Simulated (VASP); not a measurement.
# BH2F3 in VASP: notebook

BH2F3 is run at these levels: r2SCAN+D3(BJ); tasks: single point.

Program: VASP 6.6.1. These are calculated values, not measurements. Logs are shortened: lines on timing, memory, paths and dates and some standing lists are left out, and cuts for length are marked.

## (1) The cell of the first run

The cell holds a disordered packing, 18 atoms: a = 7.355 Å, b = 7.355 Å, c = 7.355 Å, α = 90.00°, β = 90.00°, γ = 90.00°.

## (2) Single point, r2SCAN+D3(BJ)

POSCAR reads:

```
BH2F3
1.0
    7.3545300000      0.0000000000      0.0000000000
    0.0000000000      7.3545300000      0.0000000000
    0.0000000000      0.0000000000      7.3545300000
H B F
6 3 9
Direct
    0.8778127222      0.2864493040      0.4485534766
    0.9060538199      0.2157853731      0.5173818041
    0.5896365913      0.4561406371      0.8528077253
    0.5596686668      0.4270837158      0.7582265624
    0.5298911011      0.7042734206      0.3420340933
    0.4810640517      0.6846800543      0.4312716108
    0.0328640987      0.9261910686      0.0297775657
    0.1944651800      0.5117390234      0.8873714568
    0.5774400268     -0.0110680084      0.7690226296
    0.1848792513      0.9812591695     -0.0377726381
   -0.0517096266      0.7831363799     -0.0411719036
   -0.0356243023      0.9968006113      0.1844713394
    0.2609140217      0.5841841695      1.0337166345
    0.1100818135      0.3520143367      0.8883912364
    0.2108904308      0.6004462556      0.7328272507
    0.7063945623      0.0827925102      0.8549152699
    0.4829676404      0.0620569907      0.6373894729
    0.5481655524     -0.1836963069      0.8257223779
```

INCAR.step1 reads:

```
SYSTEM = BH2F3
PREC = Accurate
ENCUT = 580
ISMEAR = -1
SIGMA = 0.02
LREAL = .False.
LASPH = .True.
NELM = 120
NBANDS = 54
GGA = PE
ALGO = Normal
EDIFF = 1E-5
LWAVE = .True.
LCHARG = .False.
GGA_COMPAT = .False.
```

INCAR.step2 reads:

```
SYSTEM = BH2F3
PREC = Accurate
ENCUT = 580
EDIFF = 1E-6
ISMEAR = -1
SIGMA = 0.02
LREAL = .False.
LASPH = .True.
NELM = 120
ALGO = Normal
ISIF = 2
LWAVE = .False.
LCHARG = .False.
METAGGA = R2SCAN
LMIXTAU = .True.
IVDW = 12
VDW_S6 = 1.0
VDW_S8 = 0.78981345
VDW_A1 = 0.49484001
VDW_A2 = 5.73083694
NBANDS = 54
ISTART = 1
GGA_COMPAT = .False.
```

KPOINTS reads:

```
regular mesh
0
Gamma
  1 1 1
  0 0 0
```

Potentials or basis: VASP PAW PBE potentials, release 64 (H, B, F).

Run with:

```
cat potpaw_PBE.64/H/POTCAR potpaw_PBE.64/B/POTCAR potpaw_PBE.64/F/POTCAR > POTCAR
cp INCAR.step1 INCAR
mpirun -np 1 vasp_gam > vasp.out
cp INCAR.step2 INCAR
mpirun -np 1 vasp_gam > vasp.out
```

OUTCAR:

```text
SYSTEM = BH2F3
   PREC = Accurate
   ENCUT = 580
   EDIFF = 1E-6
   ISMEAR = -1
   LREAL = .False.
   LASPH = .True.
   NELM = 120
   ISIF = 2
   METAGGA = R2SCAN
   IVDW = 12
   ISTART = 1
 IVDW          = 12

 ion  position               nearest neighbor table
   1  0.878  0.286  0.449-   2 0.75
   2  0.906  0.216  0.517-   1 0.75
   3  0.590  0.456  0.853-   4 0.76
   4  0.560  0.427  0.758-   3 0.76
   5  0.530  0.704  0.342-   6 0.76
   6  0.481  0.685  0.431-   5 0.76
   7  0.033  0.926  0.030-  10 1.29  11 1.33  12 1.35
   8  0.194  0.512  0.887-  13 1.30  15 1.32  14 1.33
   9  0.577  0.989  0.769-  17 1.31  16 1.33  18 1.35
  10  0.185  0.981  0.962-   7 1.29
  11  0.948  0.783  0.959-   7 1.33
  12  0.964  0.997  0.184-   7 1.35
  13  0.261  0.584  0.034-   8 1.30
  14  0.110  0.352  0.888-   8 1.33
  15  0.211  0.600  0.733-   8 1.32
  16  0.706  0.083  0.855-   9 1.33
  17  0.483  0.062  0.637-   9 1.31
  18  0.548  0.816  0.826-   9 1.35

  LATTYP: Found a simple cubic cell.
 ALAT       =     7.3545300000

  Lattice vectors:

 A1 = (   7.3545300000,   0.0000000000,   0.0000000000)
 A2 = (   0.0000000000,   7.3545300000,   0.0000000000)
 A3 = (   0.0000000000,   0.0000000000,   7.3545300000)

Analysis of symmetry for initial positions (statically):
=====================================================================
 Subroutine PRICEL returns:
 Original cell was already a primitive cell.

 Routine SETGRP: Setting up the symmetry group for a
 simple cubic supercell.

 Subroutine GETGRP returns: Found  1 space group operations
 (whereof  1 operations were pure point group operations)
 out of a pool of 48 trial point group operations.

The static configuration has the point symmetry C_1 .

Analysis of symmetry for dynamics (positions and initial velocities):
=====================================================================
 Subroutine PRICEL returns:
 Original cell was already a primitive cell.

 Routine SETGRP: Setting up the symmetry group for a
 simple cubic supercell.

 Subroutine GETGRP returns: Found  1 space group operations
 (whereof  1 operations were pure point group operations)
 out of a pool of 48 trial point group operations.

The dynamic configuration has the point symmetry C_1 .

 Subroutine INISYM returns: Found  1 space group operations
 (whereof  1 operations are pure point group operations),
 and found     1 'primitive' translations

----------------------------------------------------------------------------------------

                                     Primitive cell

  volume of cell :     397.8000

  direct lattice vectors                    reciprocal lattice vectors
     7.354530000  0.000000000  0.000000000     0.135970619  0.000000000  0.000000000
     0.000000000  7.354530000  0.000000000     0.000000000  0.135970619  0.000000000
     0.000000000  0.000000000  7.354530000     0.000000000  0.000000000  0.135970619

  length of vectors
     7.354530000  7.354530000  7.354530000     0.135970619  0.135970619  0.135970619

  position of ions in fractional coordinates (direct lattice)
     0.877812722  0.286449304  0.448553477
     0.906053820  0.215785373  0.517381804
     0.589636591  0.456140637  0.852807725
     0.559668667  0.427083716  0.758226562
     0.529891101  0.704273421  0.342034093
     0.481064052  0.684680054  0.431271611
[... 10 lines left out ...]
     0.482967640  0.062056991  0.637389473
     0.548165552  0.816303693  0.825722378

  ion indices of the primitive-cell ions
   primitive index   ion index
                 1           1
                 2           2
                 3           3
                 4           4
                 5           5
                 6           6
[... 10 lines left out ...]
                17          17
                18          18

----------------------------------------------------------------------------------------

 KPOINTS: regular mesh

Automatic generation of k-mesh.
 Grid dimensions read from file:
 generate k-points for:    1    1    1

 Generating k-lattice:

  Cartesian coordinates                     Fractional coordinates (reciprocal lattice)
     0.135970619  0.000000000  0.000000000     1.000000000  0.000000000  0.000000000
     0.000000000  0.135970619  0.000000000     0.000000000  1.000000000  0.000000000
     0.000000000  0.000000000  0.135970619     0.000000000  0.000000000  1.000000000

  Length of vectors
     0.135970619  0.135970619  0.135970619

  Shift w.r.t. Gamma in fractional coordinates (k-lattice)
     0.000000000  0.000000000  0.000000000

 Subroutine IBZKPT returns following result:
 ===========================================

 Found      1 irreducible k-points:

 Following reciprocal coordinates:
            Coordinates               Weight
  0.000000  0.000000  0.000000      1.000000
   k-points           NKPTS =      1   k-points in BZ     NKDIM =      1   number of bands    NBANDS=     54
   number of dos      NEDOS =    301   number of ions     NIONS =     18
   total plane-waves  NPLWV = 216000
   dimension x,y,z NGX =    60 NGY =   60 NGZ =   60
   dimension x,y,z NGXF=   120 NGYF=  120 NGZF=  120
   ions per type =               6   3   9
   NGX,Y,Z   is equivalent  to a cutoff of  13.56, 13.56, 13.56 a.u.
   NGXF,Y,Z  is equivalent  to a cutoff of  27.13, 27.13, 27.13 a.u.
 SYSTEM =  BH2F3
   PREC   = accura    normal or accurate (medium, high low for compatibility)
   ISTART =      1    job   : 0-new  1-cont  2-samecut
   ICHARG =      0    charge: 1-file 2-atom 10-const
   ISPIN  =      1    spin polarized calculation?
   LNONCOLLINEAR =      F non collinear calculations
   LSORBIT =      F    spin-orbit coupling
   LASPH  =      T    aspherical Exc in radial PAW
   ENCUT  =  580.0 eV  42.63 Ry    6.53 a.u.  14.44 14.44 14.44*2*pi/ulx,y,z
   NELM   =    120;   NELMIN=  2; NELMDL=  0     # of ELM steps
   EDIFF  = 0.1E-05   stopping-criterion for ELM
   LREAL  =      F    real-space projection
[... 7 lines left out ...]
   TEBEG  =    0.0;   TEEND  =   0.0 temperature during run
   PSTRESS=    0.0 pullay stress
   NELECT =      78.0000    total number of electrons
   NUPDOWN=      -1.0000    fix difference up-down
   EMIN   =  10.00;   EMAX   =-10.00  energy-range for DOS
   EFERMI =   0.00;   METHOD = LEGACY
   ISMEAR =    -1;   SIGMA  =   0.02  broadening in eV -4-tet -1-fermi 0-gaus
   EFERMI_NEDOS =   21; number of points for ismear=-14 and -15
   IALGO  =     38    algorithm
   IMIX   =      4    mixing-type and parameters
     AMIX     =   0.40;   BMIX     =  1.00
     AMIX_MAG =   1.60;   BMIX_MAG =  1.00
  volume/ion in A,a.u.               =      22.10       149.14
  Fermi-wavevector in a.u.,A,eV,Ry     =   0.951082  1.797285 12.307253  0.904558
  Thomas-Fermi vector in A             =   2.079519
   LORBIT       =      0    0 simple, 1 ext, 2 COOP (PROOUT), +10 PAW based schemes
   METAGGA = R2SCAN    functional components
   LHFCALC =     F    Hartree Fock is set to
   AEXX    =    0.0000 exact exchange contribution
   IVDW    =    12    specifies the selected vdW correction
   LEPSILON=     F    determine dielectric tensor
   LRPA    =     F    only Hartree local field effects (RPA)
 non-spin polarized calculation
  energy-cutoff  :      580.00
  volume of cell :      397.80
 maximum number of plane-waves:      6279
 NGX is ok and might be reduce to    60
   NGX = 29   NGY = 29   NGZ = 29

 number of electron      77.9999980 magnetization

 Free energy of the ion-electron system (eV)
  ---------------------------------------------------
  ext. energy  EPLUGINS =         0.00000000
  ---------------------------------------------------
  free energy    TOTEN  =      -105.33050709 eV

  energy without entropy =     -105.33050709  energy(sigma->0) =     -105.33050709

 E-fermi :  -7.5937     XC(G=0):  -4.8720

 val. band max:       -8.1630392915   @ k =   0.0000   0.0000   0.0000
 cond. band min:       1.3649909212   @ k =   0.0000   0.0000   0.0000
 fundamental gap:      9.5280302127
 Fermi energy:        -7.5936860938

 k-point     1 :       0.0000    0.0000    0.0000
  band No.  band energies     occupation
      1     -31.6582      2.00000
      2     -31.4671      2.00000
      3     -31.4374      2.00000
      4     -30.7188      2.00000
      5     -30.6342      2.00000
      6     -30.5003      2.00000
[... 43 lines left out ...]
     50       5.0422      0.00000
     51       5.1399      0.00000
 [bands above 51 left out]

------------------------ aborting loop because EDIFF is reached ----------------------------------------

 Edisp (eV)   -0.19062

 E8    (eV) :    -0.0325

  FORCE on cell =-STRESS in cart. coord.  units (eV):
  Direction    XX          YY          ZZ          XY          YZ          ZX
  --------------------------------------------------------------------------------------
  -------------------------------------------------------------------------------------
  Total      -0.70555    -2.68613    -1.57622    -0.10618     0.25837     0.42136
  in kB      -2.84166   -10.81864    -6.34836    -0.42766     1.04062     1.69707
  external pressure =       -6.67 kB  Pullay stress =        0.00 kB

 VOLUME and BASIS-vectors are now :
 -----------------------------------------------------------------------------
  energy-cutoff  :      580.00
  volume of cell :      397.80
      direct lattice vectors                 reciprocal lattice vectors
     7.354530000  0.000000000  0.000000000     0.135970619  0.000000000  0.000000000
     0.000000000  7.354530000  0.000000000     0.000000000  0.135970619  0.000000000
     0.000000000  0.000000000  7.354530000     0.000000000  0.000000000  0.135970619

 POSITION                                       TOTAL-FORCE (eV/Angst)
 -----------------------------------------------------------------------------------
      6.45590      2.10670      3.29890         0.112345     -0.317463      0.313836
      6.66360      1.58700      3.80510        -0.111062      0.334892     -0.288080
      4.33650      3.35470      6.27200        -0.186839     -0.171456     -0.541356
      4.11610      3.14100      5.57640         0.166939      0.152500      0.542504
      3.89710      5.17960      2.51550        -0.303754     -0.117922      0.564398
      3.53800      5.03550      3.17180         0.301817      0.126210     -0.557287
[... 10 lines left out ...]
      3.55200      0.45640      4.68770        -0.035475     -0.016939     -0.034040
      4.03150      6.00353      6.07280         0.105183      1.314704     -0.613253
 -----------------------------------------------------------------------------------
    total drift:                               -0.000282     -0.000608     -0.000118

  FREE ENERGIE OF THE ION-ELECTRON SYSTEM (eV)
  ---------------------------------------------------
  free  energy   TOTEN  =      -105.5211257612 eV

  energy  without entropy=     -105.5211257612  energy(sigma->0) =     -105.52112576
```

It took 3.6 min on 1 thread of Intel Xeon 8481C, shared host; peak memory 0.55 GiB.

Results:

* Free energy: -105.5211 eV
* Pressure: -0.7 GPa
* Largest force: 2.262 eV/Å
* Dispersion energy per atom: -0.011 eV

Forces on the atoms (eV/Å):
```
H    0.112 -0.317  0.314
H   -0.111  0.335 -0.288
H   -0.187 -0.171 -0.541
H    0.167  0.152  0.543
H   -0.304 -0.118  0.564
H    0.302  0.126 -0.557
B   -1.359 -0.465  1.747
B   -0.497 -0.406 -1.008
B    0.206 -1.191  0.988
F    0.883  0.534 -0.485
F   -0.041  0.172 -0.124
F    0.494 -0.258 -1.148
F    0.337  0.134  1.069
F    0.202  0.317  0.185
F   -0.023 -0.020 -0.300
F   -0.250 -0.123 -0.310
F   -0.035 -0.017 -0.034
F    0.105  1.315 -0.613
```

Stress tensor (GPa, compression positive):
```
-0.28 -0.04  0.17
-0.04 -1.08  0.10
 0.17  0.10 -0.63
```

Caveat: the k points lie up to 0.85 Å⁻¹ apart, too coarse for converged energies, forces and pressures; the PAW data sets were made with another functional, which shifts forces and pressure a little.

[end of part 1 of 2]
